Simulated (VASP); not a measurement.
# SiO2 (C2/c) in VASP: single point with LDA

Aim: the single point of SiO2 with LDA.

Program: VASP 6.6.1. These are calculated values, not measurements. Logs are shortened: lines on timing, memory, paths and dates and some standing lists are left out, and cuts for length are marked.

**1. The cell of the first run**

The structure is monoclinic, space group C2/c (No. 15). Conventional cell: a = 10.398 Å, b = 9.051 Å, c = 5.150 Å, α = 90.00°, β = 115.54°, γ = 90.00°. Within 2.1 Å of Si (site symmetry 1) lie 4 O at 1.61 Å. O (site symmetry 2) has 2 Si at 1.61 Å within 2.1 Å. O (site symmetry 1) has 2 Si at 1.61 Å within 2.1 Å. Within 2.1 Å of O (site symmetry -1) lie 2 Si at 1.61 Å.

**2. Single point, LDA (biaxial strain in the a-b plane: +2.0 %, then relaxed in part)**

File INCAR:

```
PREC = Accurate ; ENCUT = 520
EDIFF = 1E-7 ; ISMEAR = 0
SIGMA = 0.02 ; LREAL = False
LASPH = True ; NELM = 80
ALGO = Normal ; ISIF = 2
LWAVE = False ; LCHARG = False
GGA = CA ; NBANDS = 44
```

File KPOINTS:

```
regular mesh
0
Gamma
  6 6 6
```

File POSCAR:

```
SiO2
1.0
   -2.7412113131      4.7911275953      4.5254266178
    2.7412113131     -4.7911275953      4.5254266178
    2.4059563299      4.6086523072     -4.5254266178
Si O
4 8
Direct
    0.9256906533      0.8237869607      0.0600491864
    0.7362622257      0.1343585331      0.5600491864
    0.0743093467      0.1762130393      0.9399508136
    0.2637377743      0.8656414669      0.4399508136
    0.1253375489      0.8753375489      0.2500000000
    0.8746624511      0.1246624511      0.7500000000
    0.8027193518      0.4709164967      0.7420786513
    0.2288378454      0.0606407005      0.7579213487
    0.1972806482      0.5290835033      0.2579213487
    0.7711621546     -0.0606407005      0.2420786513
    0.0000000000      0.0000000000      0.0000000000
    0.5000000000      0.0000000000      0.5000000000
```

Potentials or basis: VASP PAW LDA potentials, release 64 (Si, O).

Started as:

```console
> cat potpaw_LDA.64/Si/POTCAR potpaw_LDA.64/O/POTCAR > POTCAR
> mpirun -np 1 vasp_std > vasp.out
```

OUTCAR:

```text
PREC = Accurate
   ENCUT = 520
   EDIFF = 1E-7
   ISMEAR = 0
   LREAL = False
   LASPH = True
   NELM = 80
   ISIF = 2
   GGA = CA

 ion  position               nearest neighbor table
   1  0.926  0.824  0.060-  11 1.61   7 1.61   5 1.61  10 1.61   2 3.09   2 3.09
   2  0.736  0.134  0.560-  12 1.61  10 1.61   6 1.61   7 1.61   1 3.09   1 3.09
   3  0.074  0.176  0.940-  11 1.61   9 1.61   6 1.61   8 1.61   4 3.09   4 3.09
   4  0.264  0.866  0.440-  12 1.61   8 1.61   5 1.61   9 1.61   3 3.09   3 3.09
   5  0.125  0.875  0.250-   1 1.61   4 1.61
   6  0.875  0.125  0.750-   2 1.61   3 1.61
   7  0.803  0.471  0.742-   1 1.61   2 1.61
   8  0.229  0.061  0.758-   4 1.61   3 1.61
   9  0.197  0.529  0.258-   3 1.61   4 1.61
  10  0.771  0.939  0.242-   2 1.61   1 1.61
  11  0.000  0.000  0.000-   1 1.61   3 1.61
  12  0.500  0.000  0.500-   2 1.61   4 1.61

  LATTYP: Found a base centered monoclinic cell.
 ALAT       =    10.3977501316
 B/A-ratio  =     0.8704626598
 C/A-ratio  =     0.4953380377
 COS(beta)  =    -0.4310864017

  Lattice vectors:

 A1 = (  -2.4059563299,  -4.6086523072,   4.5254266178)
 A2 = (  -2.4059563299,  -4.6086523072,  -4.5254266178)
 A3 = (   5.1471676430,  -0.1824752881,   0.0000000000)

Analysis of symmetry for initial positions (statically):
=====================================================================
 Subroutine PRICEL returns:
 Original cell was already a primitive cell.

 Routine SETGRP: Setting up the symmetry group for a
 base centered monoclinic supercell.

 Subroutine GETGRP returns: Found  4 space group operations
 (whereof  2 operations were pure point group operations)
 out of a pool of  4 trial point group operations.

The static configuration has the point symmetry S_2 .
 The point group associated with its full space group is C_2h.

Analysis of symmetry for dynamics (positions and initial velocities):
=====================================================================
 Subroutine PRICEL returns:
 Original cell was already a primitive cell.

 Routine SETGRP: Setting up the symmetry group for a
 base centered monoclinic supercell.

 Subroutine GETGRP returns: Found  4 space group operations
 (whereof  2 operations were pure point group operations)
 out of a pool of  4 trial point group operations.

The dynamic configuration has the point symmetry S_2 .
 The point group associated with its full space group is C_2h.

 Subroutine INISYM returns: Found  4 space group operations
 (whereof  2 operations are pure point group operations),
 and found     1 'primitive' translations

----------------------------------------------------------------------------------------

                                     Primitive cell

  volume of cell :     218.6734

  direct lattice vectors                    reciprocal lattice vectors
    -2.741211313  4.791127595  4.525426618     0.003776309  0.106520157  0.110486821
     2.741211313 -4.791127595  4.525426618     0.194527572  0.006938071  0.110486821
     2.405956330  4.608652307 -4.525426618     0.198303882  0.113458227  0.000000000

  length of vectors
     7.137830845  7.137830845  6.892589355     0.153519190  0.223822364  0.228467063

  position of ions in fractional coordinates (direct lattice)
     0.925690653  0.823786961  0.060049186
     0.736262226  0.134358533  0.560049186
     0.074309347  0.176213039  0.939950814
     0.263737774  0.865641467  0.439950814
     0.125337549  0.875337549  0.250000000
     0.874662451  0.124662451  0.750000000
     0.802719352  0.470916497  0.742078651
     0.228837845  0.060640701  0.757921349
     0.197280648  0.529083503  0.257921349
     0.771162155  0.939359299  0.242078651
     0.000000000  0.000000000  0.000000000
     0.500000000  0.000000000  0.500000000

  ion indices of the primitive-cell ions
   primitive index   ion index
                 1           1
                 2           2
                 3           3
                 4           4
                 5           5
                 6           6
                 7           7
                 8           8
                 9           9
                10          10
                11          11
                12          12

----------------------------------------------------------------------------------------

 KPOINTS: regular mesh

Automatic generation of k-mesh.
 Grid dimensions read from file:
 generate k-points for:    6    6    6

 Generating k-lattice:

  Cartesian coordinates                     Fractional coordinates (reciprocal lattice)
     0.000629385  0.017753359  0.018414470     0.166666667  0.000000000  0.000000000
     0.032421262  0.001156345  0.018414470     0.000000000  0.166666667  0.000000000
     0.033050647  0.018909705  0.000000000     0.000000000 -0.000000000  0.166666667

  Length of vectors
     0.025586532  0.037303727  0.038077844

  Shift w.r.t. Gamma in fractional coordinates (k-lattice)
     0.000000000  0.000000000  0.000000000

 Subroutine IBZKPT returns following result:
 ===========================================

 Found     68 irreducible k-points:

 Following reciprocal coordinates:
            Coordinates               Weight
  0.000000  0.000000  0.000000      1.000000
  0.166667 -0.000000  0.000000      4.000000
  0.333333  0.000000  0.000000      4.000000
  0.500000 -0.000000  0.000000      2.000000
  0.000000  0.166667  0.000000      4.000000
  0.166667  0.166667  0.000000      4.000000
[... 16 lines left out ...]
  0.333333  0.000000  0.166667      4.000000
  0.500000 -0.000000  0.166667      4.000000
 [... further k-points ...]
   k-points           NKPTS =     68   k-points in BZ     NKDIM =     68   number of bands    NBANDS=     44
   number of dos      NEDOS =    301   number of ions     NIONS =     12
   total plane-waves  NPLWV = 157464
   dimension x,y,z NGX =    54 NGY =   54 NGZ =   54
   dimension x,y,z NGXF=   108 NGYF=  108 NGZF=  108
   ions per type =               4   8
   NGX,Y,Z   is equivalent  to a cutoff of  12.58, 12.58, 13.02 a.u.
   NGXF,Y,Z  is equivalent  to a cutoff of  25.15, 25.15, 26.05 a.u.
 SYSTEM =  unknown system
   PREC   = accura    normal or accurate (medium, high low for compatibility)
   ISTART =      0    job   : 0-new  1-cont  2-samecut
   ICHARG =      2    charge: 1-file 2-atom 10-const
   ISPIN  =      1    spin polarized calculation?
   LNONCOLLINEAR =      F non collinear calculations
   LSORBIT =      F    spin-orbit coupling
   LASPH  =      T    aspherical Exc in radial PAW
   ENCUT  =  520.0 eV  38.22 Ry    6.18 a.u.  13.27 13.27 12.82*2*pi/ulx,y,z
   NELM   =     80;   NELMIN=  2; NELMDL= -5     # of ELM steps
   EDIFF  = 0.1E-06   stopping-criterion for ELM
   LREAL  =      F    real-space projection
   EDIFFG = 0.1E-05   stopping-criterion for IOM
   NSW    =      0    number of steps for IOM
   IBRION =     -1    ionic relax: 0-MD 1-quasi-New 2-CG
   NFREE  =      0    steps in history (QN), initial steepest desc. (CG)
   ISIF   =      2    stress and relaxation
   ISYM   =      2    0-nonsym 1-usesym 2-fastsym
   POTIM  = 0.5000    time-step for ionic-motion
   TEBEG  =    0.0;   TEEND  =   0.0 temperature during run
   PSTRESS=    0.0 pullay stress
   NELECT =      64.0000    total number of electrons
   NUPDOWN=      -1.0000    fix difference up-down
   EMIN   =  10.00;   EMAX   =-10.00  energy-range for DOS
   EFERMI =   0.00;   METHOD = LEGACY
   ISMEAR =     0;   SIGMA  =   0.02  broadening in eV -4-tet -1-fermi 0-gaus
   EFERMI_NEDOS =   21; number of points for ismear=-14 and -15
   IALGO  =     38    algorithm
   IMIX   =      4    mixing-type and parameters
     AMIX     =   0.40;   BMIX     =  1.00
     AMIX_MAG =   1.60;   BMIX_MAG =  1.00
  volume/ion in A,a.u.               =      18.22       122.97
  Fermi-wavevector in a.u.,A,eV,Ry     =   1.086933  2.054006 16.074243  1.181424
  Thomas-Fermi vector in A             =   2.223081
   LORBIT       =      0    0 simple, 1 ext, 2 COOP (PROOUT), +10 PAW based schemes
   GGA     = CA    functional components
   LHFCALC =     F    Hartree Fock is set to
   AEXX    =    0.0000 exact exchange contribution
   IVDW    =     0    specifies the selected vdW correction
   LEPSILON=     F    determine dielectric tensor
   LRPA    =     F    only Hartree local field effects (RPA)
 non-spin polarized calculation
 Gauss-broadening in eV      SIGMA  =   0.02
  energy-cutoff  :      520.00
  volume of cell :      218.67
 maximum number of plane-waves:      5915
 NGX is ok and might be reduce to    54
   NGX = 27   NGY = 27   NGZ = 25

 number of electron      63.9999994 magnetization

 Free energy of the ion-electron system (eV)
  ---------------------------------------------------
  ext. energy  EPLUGINS =         0.00000000
  ---------------------------------------------------
  free energy    TOTEN  =      -103.56323898 eV

  energy without entropy =     -103.56323898  energy(sigma->0) =     -103.56323898

 E-fermi :  -1.5651     XC(G=0):  -7.5155

 val. band max:       -1.6685865861   @ k =   0.0000   0.0000   0.0000
 cond. band min:       3.7476905160   @ k =   0.0000   0.0000   0.0000
 fundamental gap:      5.4162771022
 Fermi energy:        -1.5651138036

 k-point     1 :       0.0000    0.0000    0.0000
  band No.  band energies     occupation
      1     -20.9157      2.00000
      2     -20.0060      2.00000
      3     -19.4699      2.00000
      4     -19.4128      2.00000
      5     -18.8537      2.00000
      6     -18.8048      2.00000
[... 36 lines left out ...]
     43       8.6242      0.00000
     44       8.8905      0.00000

 k-point     2 :       0.1667   -0.0000    0.0000
  band No.  band energies     occupation
      1     -20.8867      2.00000
      2     -20.0809      2.00000
      3     -19.5527      2.00000
      4     -19.2855      2.00000
      5     -18.8438      2.00000
      6     -18.8063      2.00000
[... 36 lines left out ...]
     43       8.5666      0.00000
     44       9.1034      0.00000

 k-point     3 :       0.3333    0.0000    0.0000
  band No.  band energies     occupation
      1     -20.8135      2.00000
      2     -20.2354      2.00000
      3     -19.5930      2.00000
      4     -19.1724      2.00000
      5     -18.8194      2.00000
      6     -18.8091      2.00000
[... 36 lines left out ...]
     43       8.5687      0.00000
     44       9.1021      0.00000

 k-point     4 :       0.5000   -0.0000    0.0000
  band No.  band energies     occupation
      1     -20.7625      2.00000
      2     -20.3223      2.00000
      3     -19.6020      2.00000
      4     -19.1347      2.00000
      5     -18.8113      2.00000
      6     -18.8041      2.00000
[... 882 lines left out ...]
     43       8.7512      0.00000
     44       8.9301      0.00000

 k-point    23 :       0.3333    0.0000    0.1667
  band No.  band energies     occupation
      1     -20.7146      2.00000
      2     -20.2457      2.00000
      3     -19.7093      2.00000
      4     -19.1704      2.00000
      5     -18.8209      2.00000
      6     -18.8058      2.00000
[... 36 lines left out ...]
     43       8.7406      0.00000
     44       8.9970      0.00000

 k-point    24 :       0.5000   -0.0000    0.1667
  band No.  band energies     occupation
      1     -20.7096      2.00000
      2     -20.2672      2.00000
      3     -19.6777      2.00000
      4     -19.1841      2.00000
      5     -18.8166      2.00000
      6     -18.8052      2.00000
[... 36 lines left out ...]
     43       8.7138      0.00000
     44       9.0378      0.00000

 [... further k-points ...]

------------------------ aborting loop because EDIFF is reached ----------------------------------------

  FORCE on cell =-STRESS in cart. coord.  units (eV):
  Direction    XX          YY          ZZ          XY          YZ          ZX
  --------------------------------------------------------------------------------------
  -------------------------------------------------------------------------------------
  Total        0.1096990     -1.1370772     -4.1140285      0.9235852      0.0000000     -0.0000000
  in kB        0.8037433     -8.3311408    -30.1426781      6.7669270      0.0000000     -0.0000000
  external PRESSURE =     -12.5566919 kB  Pullay stress =       0.0000000 kB

 VOLUME and BASIS-vectors are now :
 -----------------------------------------------------------------------------
  energy-cutoff  :      520.00
  volume of cell :      218.67
      direct lattice vectors                 reciprocal lattice vectors
    -2.741211313  4.791127595  4.525426618     0.003776309  0.106520157  0.110486821
     2.741211313 -4.791127595  4.525426618     0.194527572  0.006938071  0.110486821
     2.405956330  4.608652307 -4.525426618     0.198303882  0.113458227  0.000000000

 POSITION                                       TOTAL-FORCE (eV/Angst)
 -----------------------------------------------------------------------------------
     -0.13486      0.76498      7.64538        -0.004117     -0.042982      0.034463
     -0.30249      5.46487      1.40547        -0.004117     -0.042982     -0.034463
      2.54082      3.84367     -3.11996         0.004117      0.042982     -0.034463
      2.70845     -0.85622      3.11996         0.004117      0.042982      0.034463
      2.65740     -2.44118      3.39713         0.000000     -0.000000      0.002070
     -0.25144      7.04983      1.12830         0.000000     -0.000000     -0.002070
      0.87587      5.00969      2.40552        -0.007712     -0.012122      0.005154
      1.36246      4.29885     -2.11990         0.007712      0.012122      0.005154
      1.53009     -0.40104      2.11990         0.007712      0.012122     -0.005154
      1.04349      0.30980      6.64533        -0.007712     -0.012122     -0.005154
      0.00000      0.00000      0.00000         0.000000     -0.000000     -0.000000
     -0.16763      4.69989      0.00000         0.000000     -0.000000     -0.000000
 -----------------------------------------------------------------------------------
    total drift:                               -0.000000     -0.000000     -0.000000

  FREE ENERGIE OF THE ION-ELECTRON SYSTEM (eV)
  ---------------------------------------------------
  free  energy   TOTEN  =      -103.5632389773 eV

  energy  without entropy=     -103.5632389773  energy(sigma->0) =     -103.56323898
```

Run time: 33 min. Hardware: 1 thread of Intel Xeon 8259CL, shared host; peak memory 0.57 GiB.

What came out:

- Free energy: -103.5632 eV
- Pressure: -1.3 GPa
- Largest force: 0.055 eV/Å
- Band gap on the k mesh: 5.42 eV

Forces on the atoms (eV/Å):
```
Si  -0.004 -0.043  0.034
Si  -0.004 -0.043 -0.034
Si   0.004  0.043 -0.034
Si   0.004  0.043  0.034
O    0.000  0.000  0.002
O    0.000  0.000 -0.002
O   -0.008 -0.012  0.005
O    0.008  0.012  0.005
O    0.008  0.012 -0.005
O   -0.008 -0.012 -0.005
O    0.000  0.000  0.000
O    0.000  0.000  0.000
```

Stress tensor (GPa, compression positive):
```
 0.08  0.68  0.00
 0.68 -0.83  0.00
 0.00  0.00 -3.01
```

Caveat: the cell differs from its parent crystal (biaxial strain in the a-b plane: +2.0 %, then relaxed in part). A k mesh can miss the band edges.
